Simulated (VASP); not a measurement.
Crystal: BP.

```
B P
1.0
     3.20885    0.00000    0.00000
     1.60443    2.77895    0.00000
     1.60443    0.92632    2.62002
B P
1 1
Direct
  0.00000 0.00000 0.00000
  0.25000 0.25000 0.25000
```

Base run:

* Program: VASP 6.6.1
* Functional: HSE06
* Potentials or basis: VASP PAW PBE potentials, release 64 (B, P)
* Cutoff: 420 eV
* k mesh: 6 × 6 × 6
* Occupations: fermi-dirac, width 0.05 eV
* Spin: no spin polarisation

Its results: band gap on the k mesh 2.06 eV (least direct gap 4.34 eV); pressure -2.0 GPa.

Task: The run is repeated on the same cell with these changes: functional from HSE06 to PBE; cutoff from 420 eV to 500 eV. What comes out?

Result: Band gap on the k mesh 1.33 eV (least direct gap 3.40 eV); pressure 1.0 GPa.

Caveats: the PAW data sets were made with another functional, which shifts forces and pressure a little (at least some runs).

A k mesh can miss the band edges.

Wall-clock times with 2 atoms in the input: PBE single point, 5.1 s; HSE06 single point, 7.2 min. They ran on one MPI rank of Intel Xeon (Emerald Rapids). This isn't a like-for-like benchmark. The hosts were shared with other jobs, which can slow a run.
